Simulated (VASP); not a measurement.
# Se (Pm-3m) in VASP: single point with PBE

Aim: the single point of Se with PBE.

Program: VASP 6.6.1. These are calculated values, not measurements. Logs are shortened: lines on timing, memory, paths and dates and some standing lists are left out, and cuts for length are marked.

## Step 1: The cell of the first run

It takes space group Pm-3m (No. 221, cubic). Conventional cell: a = 2.868 Å, b = 2.868 Å, c = 2.868 Å, α = 90.00°, β = 90.00°, γ = 90.00°. Within 3.8 Å of Se (site symmetry m-3m) lie 6 Se at 2.87 Å.

## Step 2: Single point, PBE (volume scaled by 1.04)

Contents of INCAR:

```
SYSTEM = Se
PREC     = Accurate       ! precision mode
ENCUT    = 520            ! plane-wave cutoff, eV
EDIFF    = 1E-7           ! SCF threshold, eV
ISMEAR   = -1             ! smearing method
SIGMA    = 0.05           ! smearing width, eV
LREAL    = .False.        ! projectors in reciprocal space
LASPH    = .True.         ! aspherical terms in the spheres
NELM     = 100            ! most SCF steps
ALGO     = Normal         ! electronic algorithm
ISIF     = 2              ! what is computed and relaxed
LWAVE    = .False.        ! write WAVECAR
LCHARG   = .False.        ! write CHGCAR
GGA      = PE             ! functional
NBANDS   = 9              ! bands
```

Contents of KPOINTS:

```
regular mesh
0
Gamma
  17 17 17
  0 0 0
```

Contents of POSCAR:

```
Se
1.0
    2.8684120488      0.0000000000      0.0000000000
    0.0000000000      2.8684120488      0.0000000000
    0.0000000000      0.0000000000      2.8684120488
Se
1
Direct
    0.0000000000      0.0000000000      0.0000000000
```

Potentials or basis: VASP PAW PBE potentials, release 64 (Se).

The run is started by

```bash
$ cat potpaw_PBE.64/Se/POTCAR > POTCAR
$ mpirun -np 1 vasp_std > vasp.out
```

OUTCAR:

```text
SYSTEM = Se
   PREC = Accurate
   ENCUT = 520
   EDIFF = 1E-7
   ISMEAR = -1
   LREAL = .False.
   LASPH = .True.
   NELM = 100
   ISIF = 2
   GGA = PE

 ion  position               nearest neighbor table
   1  0.000  0.000  0.000-

  LATTYP: Found a simple cubic cell.
 ALAT       =     2.8684120488

  Lattice vectors:

 A1 = (   2.8684120488,   0.0000000000,   0.0000000000)
 A2 = (   0.0000000000,   2.8684120488,   0.0000000000)
 A3 = (   0.0000000000,   0.0000000000,   2.8684120488)

Analysis of symmetry for initial positions (statically):
=====================================================================
 Subroutine PRICEL returns:
 Original cell was already a primitive cell.

 Routine SETGRP: Setting up the symmetry group for a
 simple cubic supercell.

 Subroutine GETGRP returns: Found 48 space group operations
[... 9 lines left out ...]

 Routine SETGRP: Setting up the symmetry group for a
 simple cubic supercell.

 Subroutine GETGRP returns: Found 48 space group operations
[... 11 lines left out ...]
                                     Primitive cell

  volume of cell :      23.6007

  direct lattice vectors                    reciprocal lattice vectors
     2.868412049  0.000000000  0.000000000     0.348624948  0.000000000  0.000000000
     0.000000000  2.868412049  0.000000000     0.000000000  0.348624948  0.000000000
     0.000000000  0.000000000  2.868412049     0.000000000  0.000000000  0.348624948

  length of vectors
     2.868412049  2.868412049  2.868412049     0.348624948  0.348624948  0.348624948

  position of ions in fractional coordinates (direct lattice)
     0.000000000  0.000000000  0.000000000

  ion indices of the primitive-cell ions
   primitive index   ion index
                 1           1

----------------------------------------------------------------------------------------

 KPOINTS: regular mesh

Automatic generation of k-mesh.
 Grid dimensions read from file:
 generate k-points for:   17   17   17

 Generating k-lattice:

  Cartesian coordinates                     Fractional coordinates (reciprocal lattice)
     0.020507350  0.000000000  0.000000000     0.058823529  0.000000000  0.000000000
     0.000000000  0.020507350  0.000000000     0.000000000  0.058823529  0.000000000
     0.000000000  0.000000000  0.020507350     0.000000000  0.000000000  0.058823529

  Length of vectors
     0.020507350  0.020507350  0.020507350

  Shift w.r.t. Gamma in fractional coordinates (k-lattice)
     0.000000000  0.000000000  0.000000000

 Subroutine IBZKPT returns following result:
 ===========================================

 Found    165 irreducible k-points:

 Following reciprocal coordinates:
            Coordinates               Weight
  0.000000  0.000000  0.000000      1.000000
  0.058824  0.000000  0.000000      6.000000
  0.117647  0.000000  0.000000      6.000000
  0.176471  0.000000  0.000000      6.000000
  0.235294  0.000000  0.000000      6.000000
  0.294118  0.000000  0.000000      6.000000
[... 16 lines left out ...]
  0.411765  0.117647  0.000000     24.000000
  0.470588  0.117647  0.000000     24.000000
 [... further k-points ...]
   k-points           NKPTS =    165   k-points in BZ     NKDIM =    165   number of bands    NBANDS=      9
   number of dos      NEDOS =    301   number of ions     NIONS =      1
   total plane-waves  NPLWV =  13824
   dimension x,y,z NGX =    24 NGY =   24 NGZ =   24
   dimension x,y,z NGXF=    48 NGYF=   48 NGZF=   48
   ions per type =               1
   NGX,Y,Z   is equivalent  to a cutoff of  13.91, 13.91, 13.91 a.u.
   NGXF,Y,Z  is equivalent  to a cutoff of  27.82, 27.82, 27.82 a.u.
 SYSTEM =  Se
   PREC   = accura    normal or accurate (medium, high low for compatibility)
   ISTART =      0    job   : 0-new  1-cont  2-samecut
   ICHARG =      2    charge: 1-file 2-atom 10-const
   ISPIN  =      1    spin polarized calculation?
   LNONCOLLINEAR =      F non collinear calculations
   LSORBIT =      F    spin-orbit coupling
   LASPH  =      T    aspherical Exc in radial PAW
   ENCUT  =  520.0 eV  38.22 Ry    6.18 a.u.   5.33  5.33  5.33*2*pi/ulx,y,z
   NELM   =    100;   NELMIN=  2; NELMDL= -5     # of ELM steps
   EDIFF  = 0.1E-06   stopping-criterion for ELM
   LREAL  =      F    real-space projection
   EDIFFG = 0.1E-05   stopping-criterion for IOM
   NSW    =      0    number of steps for IOM
   IBRION =     -1    ionic relax: 0-MD 1-quasi-New 2-CG
   NFREE  =      0    steps in history (QN), initial steepest desc. (CG)
   ISIF   =      2    stress and relaxation
   ISYM   =      2    0-nonsym 1-usesym 2-fastsym
   POTIM  = 0.5000    time-step for ionic-motion
   TEBEG  =    0.0;   TEEND  =   0.0 temperature during run
   PSTRESS=    0.0 pullay stress
   NELECT =       6.0000    total number of electrons
   NUPDOWN=      -1.0000    fix difference up-down
   EMIN   =  10.00;   EMAX   =-10.00  energy-range for DOS
   EFERMI =   0.00;   METHOD = LEGACY
   ISMEAR =    -1;   SIGMA  =   0.05  broadening in eV -4-tet -1-fermi 0-gaus
   EFERMI_NEDOS =   21; number of points for ismear=-14 and -15
   IALGO  =     38    algorithm
   IMIX   =      4    mixing-type and parameters
     AMIX     =   0.40;   BMIX     =  1.00
     AMIX_MAG =   1.60;   BMIX_MAG =  1.00
  volume/ion in A,a.u.               =      23.60       159.27
  Fermi-wavevector in a.u.,A,eV,Ry     =   1.037091  1.959819 14.633863  1.075559
  Thomas-Fermi vector in A             =   2.171513
   LORBIT       =      0    0 simple, 1 ext, 2 COOP (PROOUT), +10 PAW based schemes
   GGA     = PE    functional components
   LHFCALC =     F    Hartree Fock is set to
   AEXX    =    0.0000 exact exchange contribution
   IVDW    =     0    specifies the selected vdW correction
   LEPSILON=     F    determine dielectric tensor
   LRPA    =     F    only Hartree local field effects (RPA)
 non-spin polarized calculation
  energy-cutoff  :      520.00
  volume of cell :       23.60
 maximum number of plane-waves:       655
 NGX is ok and might be reduce to    24
   NGX = 11   NGY = 11   NGZ = 11

 number of electron       5.9999999 magnetization

 Free energy of the ion-electron system (eV)
  ---------------------------------------------------
  ext. energy  EPLUGINS =         0.00000000
  ---------------------------------------------------
  free energy    TOTEN  =        -3.31697758 eV

  energy without entropy =       -3.31097842  energy(sigma->0) =       -3.31397800

 E-fermi :   4.1542     XC(G=0):  -9.7239

 val. band max:        4.1477149275   @ k =   0.1176   0.1176   0.1176
 cond. band min:       4.1683550464   @ k =   0.1765   0.1176   0.0000
 fundamental gap:      0.0206401189
 Fermi energy:         4.1541971843

 k-point     1 :       0.0000    0.0000    0.0000
  band No.  band energies     occupation
      1     -11.4809      2.00000
      2       5.5077      0.00000
      3       5.5077      0.00000
      4       5.5077      0.00000
      5      11.8198      0.00000
      6      12.0270      0.00000
      7      12.0270      0.00000
      8      25.9325      0.00000
      9      25.9325      0.00000

 k-point     2 :       0.0588    0.0000    0.0000
  band No.  band energies     occupation
      1     -11.4346      2.00000
      2       4.9905      0.00000
      3       5.5439      0.00000
      4       5.5439      0.00000
      5      11.9286      0.00000
      6      12.0751      0.00000
      7      12.5947      0.00000
      8      24.9312      0.00000
      9      24.9312      0.00000

 k-point     3 :       0.1176    0.0000    0.0000
  band No.  band energies     occupation
      1     -11.2975      2.00000
      2       3.8186      1.99757
      3       5.6501      0.00000
      4       5.6501      0.00000
      5      12.1091      0.00000
      6      12.2178      0.00000
      7      14.0511      0.00000
      8      23.4420      0.00000
      9      23.4420      0.00000

 k-point     4 :       0.1765    0.0000    0.0000
  band No.  band energies     occupation
      1     -11.0761      2.00000
      2       2.4559      2.00000
      3       5.8180      0.00000
      4       5.8180      0.00000
      5      12.3958      0.00000
      6      12.4494      0.00000
      7      15.8422      0.00000
      8      21.9970      0.00000
      9      21.9970      0.00000

 k-point     5 :       0.2353    0.0000    0.0000
  band No.  band energies     occupation
      1     -10.7832      2.00000
      2       1.1134      2.00000
      3       6.0329      0.00000
      4       6.0329      0.00000
      5      12.7588      0.00000
      6      12.7931      0.00000
      7      17.5548      0.00000
      8      20.6856      0.00000
      9      20.6856      0.00000

 k-point     6 :       0.2941    0.0000    0.0000
  band No.  band energies     occupation
      1     -10.4411      2.00000
      2      -0.1095      2.00000
      3       6.2723      0.00000
      4       6.2723      0.00000
      5      13.1254      0.00000
      6      13.2988      0.00000
      7      18.5055      0.00000
      8      19.5549      0.00000
      9      19.5549      0.00000

 k-point     7 :       0.3529    0.0000    0.0000
  band No.  band energies     occupation
      1     -10.0874      2.00000
      2      -1.1412      2.00000
      3       6.5053      0.00000
      4       6.5053      0.00000
      5      13.5127      0.00000
      6      13.9060      0.00000
      7      18.2651      0.00000
      8      18.6472      0.00000
      9      18.6472      0.00000

 k-point     8 :       0.4118    0.0000    0.0000
  band No.  band energies     occupation
      1      -9.7806      2.00000
      2      -1.9066      2.00000
      3       6.6939      0.00000
      4       6.6939      0.00000
      5      13.8578      0.00000
      6      14.5945      0.00000
      7      17.4885      0.00000
      8      18.0063      0.00000
      9      18.0063      0.00000

 k-point     9 :       0.4706    0.0000    0.0000
  band No.  band energies     occupation
      1      -9.5966      2.00000
      2      -2.3218      2.00000
      3       6.8006      0.00000
      4       6.8006      0.00000
      5      14.0704      0.00000
      6      15.2631      0.00000
      7      16.7153      0.00000
      8      17.6727      0.00000
      9      17.6727      0.00000

 k-point    10 :       0.0588    0.0588    0.0000
  band No.  band energies     occupation
      1     -11.3882      2.00000
      2       5.0280      0.00000
      3       5.0290      0.00000
      4       5.5802      0.00000
      5      12.0426      0.00000
      6      12.5622      0.00000
      7      12.7120      0.00000
      8      24.0370      0.00000
      9      24.7048      0.00000
[... 85 lines left out ...]
 k-point    18 :       0.1176    0.1176    0.0000
  band No.  band energies     occupation
      1     -11.1141      2.00000
      2       3.9782      1.94252
      3       3.9785      1.94221
      4       5.7917      0.00000
      5      12.3664      0.00000
      6      14.0454      0.00000
      7      14.3759      0.00000
      8      21.1839      0.00000
      9      23.2023      0.00000

 k-point    19 :       0.1765    0.1176    0.0000
  band No.  band energies     occupation
      1     -10.8930      2.00000
      2       2.6230      2.00000
      3       4.1684      0.85936
      4       5.9584      0.00000
      5      12.6202      0.00000
      6      14.3534      0.00000
      7      15.9519      0.00000
      8      19.9138      0.00000
      9      22.0915      0.00000

 k-point    20 :       0.2353    0.1176    0.0000
  band No.  band energies     occupation
      1     -10.6004      2.00000
      2       1.2852      2.00000
      3       4.4148      0.01085
      4       6.1718      0.00000
      5      12.9627      0.00000
      6      14.5633      0.00000
      7      17.1442      0.00000
      8      19.3661      0.00000
      9      20.8378      0.00000

 k-point    21 :       0.2941    0.1176    0.0000
  band No.  band energies     occupation
      1     -10.2587      2.00000
      2       0.0656      2.00000
      3       4.6944      0.00004
      4       6.4093      0.00000
      5      13.3734      0.00000
      6      14.7056      0.00000
      7      16.9464      0.00000
      8      19.7276      0.00000
      9      19.9390      0.00000

 k-point    22 :       0.3529    0.1176    0.0000
  band No.  band energies     occupation
      1      -9.9054      2.00000
      2      -0.9639      2.00000
      3       4.9725      0.00000
      4       6.6402      0.00000
      5      13.7971      0.00000
      6      14.6543      0.00000
      7      16.6296      0.00000
      8      18.8302      0.00000
      9      19.7643      0.00000

 k-point    23 :       0.4118    0.1176    0.0000
  band No.  band energies     occupation
      1      -9.5991      2.00000
      2      -1.7279      2.00000
      3       5.2033      0.00000
      4       6.8270      0.00000
      5      14.0233      0.00000
      6      14.5812      0.00000
      7      16.6589      0.00000
      8      18.1950      0.00000
      9      19.0984      0.00000

 k-point    24 :       0.4706    0.1176    0.0000
  band No.  band energies     occupation
      1      -9.4153      2.00000
      2      -2.1422      2.00000
      3       5.3362      0.00000
      4       6.9325      0.00000
      5      13.9307      0.00000
      6      14.7426      0.00000
      7      16.8101      0.00000
      8      17.8643      0.00000
      9      18.5830      0.00000

 [... further k-points ...]
[... 5 lines left out ...]
  --------------------------------------------------------------------------------------
  -------------------------------------------------------------------------------------
  Total       -0.3636356     -0.3636356     -0.3636356     -0.0000000     -0.0000000      0.0000000
  in kB      -24.6860911    -24.6860911    -24.6860911     -0.0000000     -0.0000000      0.0000000
  external PRESSURE =     -24.6860911 kB  Pullay stress =       0.0000000 kB

 VOLUME and BASIS-vectors are now :
 -----------------------------------------------------------------------------
  energy-cutoff  :      520.00
  volume of cell :       23.60
      direct lattice vectors                 reciprocal lattice vectors
     2.868412049  0.000000000  0.000000000     0.348624948  0.000000000  0.000000000
     0.000000000  2.868412049  0.000000000     0.000000000  0.348624948  0.000000000
     0.000000000  0.000000000  2.868412049     0.000000000  0.000000000  0.348624948

 POSITION                                       TOTAL-FORCE (eV/Angst)
 -----------------------------------------------------------------------------------
      0.00000      0.00000      0.00000         0.000000      0.000000      0.000000
 -----------------------------------------------------------------------------------
    total drift:                                0.000000      0.000000     -0.000000

  FREE ENERGIE OF THE ION-ELECTRON SYSTEM (eV)
  ---------------------------------------------------
  free  energy   TOTEN  =        -3.3169775820 eV

  energy  without entropy=       -3.3109784167  energy(sigma->0) =       -3.31397800
```

Run time: 16 s. Hardware: 1 thread of AMD EPYC 9R45 (Zen 5), shared host; peak memory 0.13 GiB.

What came out:

```yaml
Free_energy: -3.3170 eV
Pressure: -2.5 GPa
Band_gap_on_the_k_mesh: zero (band 3 reaches 6.80 eV, above the bottom of band 4 at 1.06 eV)
```
